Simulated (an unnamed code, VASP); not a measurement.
One calculation of CuO, two programs

```
Cu O
1.0
     2.34465   -1.71340    0.00000
     2.34465    1.71340    0.00000
    -0.86055    0.00000    5.05944
Cu O
2 2
Direct
  0.00320 0.49680 0.00000
  0.49680 0.00320 0.50000
  0.57140 0.40560 0.25370
  0.40560 0.57140 0.75370
```

Alike in both runs: functional LDA; k mesh 10 × 10 × 5; occupations fermi-dirac, width 0.05 eV; no spin polarisation.

|  | VASP | unnamed code |
| --- | --- | --- |
| version | VASP 6.6.1 | unnamed code |
| potentials or method | VASP PAW LDA potentials, release 64 (Cu, O) | unnamed-code PAW |
| plane-wave cutoff (eV) | 520 | 420 |
| valence electrons in the cell | 34 | 50 |
| task | single point | band structure |

The unnamed code gave:

```
gap on the k mesh at the Fermi level (eV)                     : none
pressure (GPa)                                                : -9.6
traceless stress, the component that is largest in VASP (GPa) : 3.70
rms of the force components (eV/Å)                            : 0.421
```

Task: What did VASP give for the same quantities?

Result: gap on the k mesh at the Fermi level (eV): none; pressure (GPa): -8.8; traceless stress, the component that is largest in VASP (GPa): 3.29; rms of the force components (eV/Å): 0.428.

LDA's correlation is that of Perdew and Zunger in VASP and of Perdew and Wang (1992) in the unnamed code. Atom by atom the forces differ by 0.026 eV/Å (rms over components). A gap of «none» marks a metal or a gap that the smearing closes. VASP's potentials hold 34 valence electrons a cell and the unnamed code's 50, so a difference there can come from the potentials and not from the codes.

Run times:

|  | VASP | unnamed code |
| --- | --- | --- |
| wall time | not given | 18 s |
| run on | 1 core | 2 threads |
| processor | Intel Xeon 6975P-C (Granite Rapids) | Arm Neoverse V2 |
| launch command | `mpirun -np 1 vasp_std > vasp.out` | `dft run input.yaml --threads 2 --pin off --max-ram 5632MiB --backend cpu --events-out ev --progress --plain --runs-dir out` |

Each time is that of a single run on a shared host, so it is rough. A run may also have computed things that aren't shown. The unnamed code was a development build. These times show the scale of the cost.
